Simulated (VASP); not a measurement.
# Hf (Fm-3m) in VASP: single point with PBE

Aim: the single point of Hf with PBE.

Everything below comes from runs of VASP 6.6.1. Logs are shortened: lines on timing, memory, paths and dates and some standing lists are left out, and cuts for length are marked.

## (1) The cell of the first run

Symmetry: Fm-3m, No. 225, cubic system. The conventional cell has a = 4.483 Å, b = 4.483 Å, c = 4.483 Å, α = 90.00°, β = 90.00°, γ = 90.00°. Hf (site symmetry m-3m) has 12 Hf at 3.17 Å within 4.2 Å.

This isn't the form of Hf at room conditions, which is hcp.

## (2) Single point, PBE (22.52 Å³/atom)

Contents of INCAR:

```
PREC = Accurate ; ENCUT = 500
EDIFF = 1E-6 ; ISMEAR = 0
SIGMA = 0.05 ; LREAL = F
LASPH = T ; NELM = 120
ALGO = Normal ; ISIF = 2
LWAVE = F ; LCHARG = T
GGA = PE ; LELF = T
LVHAR = T ; NBANDS = 11
GGA_COMPAT = F
```

Contents of KPOINTS:

```
regular mesh
0
Gamma
  16 16 16
```

Contents of POSCAR:

```
Hf
1.0
    0.0000000000      2.2412558393      2.2412558393
    2.2412558393      0.0000000000      2.2412558393
    2.2412558393      2.2412558393      0.0000000000
Hf
1
Direct
    0.0000000000      0.0000000000      0.0000000000
```

Potentials or basis: VASP PAW PBE potentials, release 64 (Hf_pv).

On the command line:

```bash
$ cat potpaw_PBE.64/Hf_pv/POTCAR > POTCAR
$ mpirun -np 1 vasp_std > vasp.out
```

OUTCAR:

```text
PREC = Accurate
   ENCUT = 500
   EDIFF = 1E-6
   ISMEAR = 0
   LREAL = F
   LASPH = T
   NELM = 120
   ISIF = 2
   GGA = PE

 ion  position               nearest neighbor table
   1  0.000  0.000  0.000-

  LATTYP: Found a face centered cubic cell.
 ALAT       =     4.4825116786

  Lattice vectors:

 A1 = (   0.0000000000,   2.2412558393,   2.2412558393)
 A2 = (   2.2412558393,   0.0000000000,   2.2412558393)
 A3 = (   2.2412558393,   2.2412558393,   0.0000000000)

Analysis of symmetry for initial positions (statically):
=====================================================================
 Subroutine PRICEL returns:
 Original cell was already a primitive cell.

 Routine SETGRP: Setting up the symmetry group for a
 face centered cubic supercell.

 Subroutine GETGRP returns: Found 48 space group operations
 (whereof 48 operations were pure point group operations)
 out of a pool of 48 trial point group operations.

The static configuration has the point symmetry O_h .

Analysis of symmetry for dynamics (positions and initial velocities):
=====================================================================
 Subroutine PRICEL returns:
 Original cell was already a primitive cell.

 Routine SETGRP: Setting up the symmetry group for a
 face centered cubic supercell.

 Subroutine GETGRP returns: Found 48 space group operations
 (whereof 48 operations were pure point group operations)
 out of a pool of 48 trial point group operations.

The dynamic configuration has the point symmetry O_h .

 Subroutine INISYM returns: Found 48 space group operations
 (whereof 48 operations are pure point group operations),
 and found     1 'primitive' translations

----------------------------------------------------------------------------------------

                                     Primitive cell

  volume of cell :      22.5167

  direct lattice vectors                    reciprocal lattice vectors
     0.000000000  2.241255839  2.241255839    -0.223089212  0.223089212  0.223089212
     2.241255839  0.000000000  2.241255839     0.223089212 -0.223089212  0.223089212
     2.241255839  2.241255839  0.000000000     0.223089212  0.223089212 -0.223089212

  length of vectors
     3.169614405  3.169614405  3.169614405     0.386401851  0.386401851  0.386401851

  position of ions in fractional coordinates (direct lattice)
     0.000000000  0.000000000  0.000000000

  ion indices of the primitive-cell ions
   primitive index   ion index
                 1           1

----------------------------------------------------------------------------------------

 KPOINTS: regular mesh

Automatic generation of k-mesh.
 Grid dimensions read from file:
 generate k-points for:   16   16   16

 Generating k-lattice:

  Cartesian coordinates                     Fractional coordinates (reciprocal lattice)
    -0.013943076  0.013943076  0.013943076     0.062500000  0.000000000  0.000000000
     0.013943076 -0.013943076  0.013943076     0.000000000  0.062500000  0.000000000
     0.013943076  0.013943076 -0.013943076     0.000000000  0.000000000  0.062500000

  Length of vectors
     0.024150116  0.024150116  0.024150116

  Shift w.r.t. Gamma in fractional coordinates (k-lattice)
     0.000000000  0.000000000  0.000000000

 Subroutine IBZKPT returns following result:
 ===========================================

 Found    145 irreducible k-points:

 Following reciprocal coordinates:
            Coordinates               Weight
  0.000000  0.000000  0.000000      1.000000
  0.062500  0.000000  0.000000      8.000000
  0.125000  0.000000  0.000000      8.000000
  0.187500  0.000000  0.000000      8.000000
  0.250000  0.000000  0.000000      8.000000
  0.312500  0.000000  0.000000      8.000000
[... 16 lines left out ...]
 -0.125000  0.062500  0.000000     24.000000
 -0.062500  0.062500  0.000000     12.000000
 [... further k-points ...]
   k-points           NKPTS =    145   k-points in BZ     NKDIM =    145   number of bands    NBANDS=     11
   number of dos      NEDOS =    301   number of ions     NIONS =      1
   total plane-waves  NPLWV =  13824
   dimension x,y,z NGX =    24 NGY =   24 NGZ =   24
   dimension x,y,z NGXF=    48 NGYF=   48 NGZF=   48
   ions per type =               1
   NGX,Y,Z   is equivalent  to a cutoff of  12.59, 12.59, 12.59 a.u.
   NGXF,Y,Z  is equivalent  to a cutoff of  25.18, 25.18, 25.18 a.u.
 SYSTEM =  unknown system
   PREC   = accura    normal or accurate (medium, high low for compatibility)
   ISTART =      0    job   : 0-new  1-cont  2-samecut
   ICHARG =      2    charge: 1-file 2-atom 10-const
   ISPIN  =      1    spin polarized calculation?
   LNONCOLLINEAR =      F non collinear calculations
   LSORBIT =      F    spin-orbit coupling
   LASPH  =      T    aspherical Exc in radial PAW
   ENCUT  =  500.0 eV  36.75 Ry    6.06 a.u.   5.78  5.78  5.78*2*pi/ulx,y,z
   NELM   =    120;   NELMIN=  2; NELMDL= -5     # of ELM steps
   EDIFF  = 0.1E-05   stopping-criterion for ELM
   LREAL  =      F    real-space projection
   EDIFFG = 0.1E-04   stopping-criterion for IOM
   NSW    =      0    number of steps for IOM
   IBRION =     -1    ionic relax: 0-MD 1-quasi-New 2-CG
   NFREE  =      0    steps in history (QN), initial steepest desc. (CG)
   ISIF   =      2    stress and relaxation
   ISYM   =      2    0-nonsym 1-usesym 2-fastsym
   POTIM  = 0.5000    time-step for ionic-motion
   TEBEG  =    0.0;   TEEND  =   0.0 temperature during run
   PSTRESS=    0.0 pullay stress
   NELECT =      10.0000    total number of electrons
   NUPDOWN=      -1.0000    fix difference up-down
   EMIN   =  10.00;   EMAX   =-10.00  energy-range for DOS
   EFERMI =   0.00;   METHOD = LEGACY
   ISMEAR =     0;   SIGMA  =   0.05  broadening in eV -4-tet -1-fermi 0-gaus
   EFERMI_NEDOS =   21; number of points for ismear=-14 and -15
   IALGO  =     38    algorithm
   IMIX   =      4    mixing-type and parameters
     AMIX     =   0.40;   BMIX     =  1.00
     AMIX_MAG =   1.60;   BMIX_MAG =  1.00
  volume/ion in A,a.u.               =      22.52       151.95
  Fermi-wavevector in a.u.,A,eV,Ry     =   1.249032  2.360327 21.226173  1.560080
  Thomas-Fermi vector in A             =   2.383091
   LORBIT       =      0    0 simple, 1 ext, 2 COOP (PROOUT), +10 PAW based schemes
   GGA     = PE    functional components
   LHFCALC =     F    Hartree Fock is set to
   AEXX    =    0.0000 exact exchange contribution
   IVDW    =     0    specifies the selected vdW correction
   LEPSILON=     F    determine dielectric tensor
   LRPA    =     F    only Hartree local field effects (RPA)
 non-spin polarized calculation
 Gauss-broadening in eV      SIGMA  =   0.05
  energy-cutoff  :      500.00
  volume of cell :       22.52
 maximum number of plane-waves:       588
   NGX = 11   NGY = 11   NGZ = 11

 number of electron      10.0000000 magnetization

 number of electron       9.9999999 magnetization

 Free energy of the ion-electron system (eV)
  ---------------------------------------------------
  ext. energy  EPLUGINS =         0.00000000
  ---------------------------------------------------
  free energy    TOTEN  =        -9.85107303 eV

  energy without entropy =       -9.84807807  energy(sigma->0) =       -9.84957555

 E-fermi :   4.6868     XC(G=0): -11.2565

 val. band max:        4.6814789526   @ k =  -0.3125   0.3125   0.0625
 cond. band min:       4.6980834476   @ k =  -0.1875   0.1250   0.0000
 fundamental gap:      0.0166044950
 Fermi energy:         4.6868151456

 k-point     1 :       0.0000    0.0000    0.0000
  band No.  band energies     occupation
      1     -25.3426      2.00000
      2     -25.3426      2.00000
      3     -25.3426      2.00000
      4      -2.4924      2.00000
      5       6.0965      0.00000
      6       6.0965      0.00000
      7       6.0965      0.00000
      8       8.8638      0.00000
      9       8.8638      0.00000
     10      15.9889      0.00000
     11      17.7403      0.00000

 k-point     2 :       0.0625    0.0000    0.0000
  band No.  band energies     occupation
      1     -25.3748      2.00000
      2     -25.3467      2.00000
      3     -25.3467      2.00000
      4      -2.3566      2.00000
      5       5.9562      0.00000
      6       6.1621      0.00000
      7       6.1621      0.00000
      8       8.7913      0.00000
      9       8.7913      0.00000
     10      16.2945      0.00000
     11      17.7397      0.00000

 k-point     3 :       0.1250    0.0000    0.0000
  band No.  band energies     occupation
      1     -25.4655      2.00000
      2     -25.3583      2.00000
      3     -25.3583      2.00000
      4      -1.9634      2.00000
      5       5.6017      0.00000
      6       6.3254      0.00000
      7       6.3254      0.00000
      8       8.6397      0.00000
      9       8.6397      0.00000
     10      17.0507      0.00000
     11      17.7366      0.00000

 k-point     4 :       0.1875    0.0000    0.0000
  band No.  band energies     occupation
      1     -25.5988      2.00000
      2     -25.3756      2.00000
      3     -25.3756      2.00000
      4      -1.3574      2.00000
      5       5.1760      0.00000
      6       6.4703      0.00000
      7       6.4703      0.00000
      8       8.5937      0.00000
      9       8.5937      0.00000
     10      16.9178      0.00000
     11      17.7422      0.00000

 k-point     5 :       0.2500    0.0000    0.0000
  band No.  band energies     occupation
      1     -25.7522      2.00000
      2     -25.3960      2.00000
      3     -25.3960      2.00000
      4      -0.6212      2.00000
      5       4.8233      0.00011
      6       6.4485      0.00000
      7       6.4485      0.00000
      8       8.8574      0.00000
      9       8.8574      0.00000
     10      16.0082      0.00000
     11      17.7408      0.00000
[... 211 lines left out ...]
 k-point    21 :      -0.2500    0.0625    0.0000
  band No.  band energies     occupation
      1     -25.8042      2.00000
      2     -25.4352      2.00000
      3     -25.3942      2.00000
      4      -0.2577      2.00000
      5       4.6798      1.15811
      6       6.2805      0.00000
      7       6.5136      0.00000
      8       8.5271      0.00000
      9       9.5649      0.00000
     10      15.9801      0.00000
     11      17.7406      0.00000

 k-point    22 :      -0.1875    0.0625    0.0000
  band No.  band energies     occupation
      1     -25.6553      2.00000
      2     -25.4121      2.00000
      3     -25.3739      2.00000
      4      -1.0108      2.00000
      5       4.9667      0.00000
      6       6.4264      0.00000
      7       6.6081      0.00000
      8       8.1665      0.00000
      9       9.0906      0.00000
     10      16.8630      0.00000
     11      17.7437      0.00000

 k-point    23 :      -0.1250    0.0625    0.0000
  band No.  band energies     occupation
      1     -25.5191      2.00000
      2     -25.3880      2.00000
      3     -25.3576      2.00000
      4      -1.6682      2.00000
      5       5.3608      0.00000
      6       6.4087      0.00000
      7       6.4644      0.00000
      8       8.2395      0.00000
      9       8.8864      0.00000
     10      17.5180      0.00000
     11      17.7377      0.00000

 k-point    24 :      -0.0625    0.0625    0.0000
  band No.  band energies     occupation
      1     -25.4199      2.00000
      2     -25.3651      2.00000
      3     -25.3481      2.00000
      4      -2.1347      2.00000
      5       5.7354      0.00000
      6       6.2624      0.00000
      7       6.2760      0.00000
      8       8.5249      0.00000
      9       8.8526      0.00000
     10      16.7715      0.00000
     11      17.7386      0.00000

 [... further k-points ...]

------------------------ aborting loop because EDIFF is reached ----------------------------------------

  FORCE on cell =-STRESS in cart. coord.  units (eV):
  Direction    XX          YY          ZZ          XY          YZ          ZX
  --------------------------------------------------------------------------------------
  -------------------------------------------------------------------------------------
  Total       -0.0425233     -0.0425233     -0.0425233      0.0000000      0.0000000      0.0000000
  in kB       -3.0257532     -3.0257532     -3.0257532      0.0000000      0.0000000      0.0000000
  external PRESSURE =      -3.0257532 kB  Pullay stress =       0.0000000 kB

 VOLUME and BASIS-vectors are now :
 -----------------------------------------------------------------------------
  energy-cutoff  :      500.00
  volume of cell :       22.52
      direct lattice vectors                 reciprocal lattice vectors
     0.000000000  2.241255839  2.241255839    -0.223089212  0.223089212  0.223089212
     2.241255839  0.000000000  2.241255839     0.223089212 -0.223089212  0.223089212
     2.241255839  2.241255839  0.000000000     0.223089212  0.223089212 -0.223089212

 POSITION                                       TOTAL-FORCE (eV/Angst)
 -----------------------------------------------------------------------------------
      0.00000      0.00000      0.00000         0.000000      0.000000      0.000000
 -----------------------------------------------------------------------------------
    total drift:                               -0.000000      0.000000     -0.000000

  FREE ENERGIE OF THE ION-ELECTRON SYSTEM (eV)
  ---------------------------------------------------
  free  energy   TOTEN  =        -9.8510730303 eV

  energy  without entropy=       -9.8480780656  energy(sigma->0) =       -9.84957555
```

It took 30 s on 1 thread of Intel Xeon 8259CL, shared host; peak memory 0.16 GiB.

What came out:

```
Free energy            : -9.8511 eV
Pressure               : -0.3 GPa
Band gap on the k mesh : zero (bands 5 and 6 overlap by 1.79 eV)
```

Levels at points of the mesh, in eV from the Fermi level:
| k point | band 3 | band 4 | band 5 | band 6 | band 7 | band 8 |
| --- | --- | --- | --- | --- | --- | --- |
| (0.00, 0.00, 0.00) | -30.03 | -7.18 | 1.41 | 1.41 | 1.41 | 4.18 |
| (0.50, 0.00, 0.00) | -30.14 | -3.61 | 0.57 | 1.19 | 1.19 | 6.27 |
| (0.50, 0.50, 0.00) | -30.32 | -3.22 | -2.09 | 2.50 | 6.28 | 6.89 |

Caveat: spin-orbit coupling is left out, which moves the levels of the heavy elements.
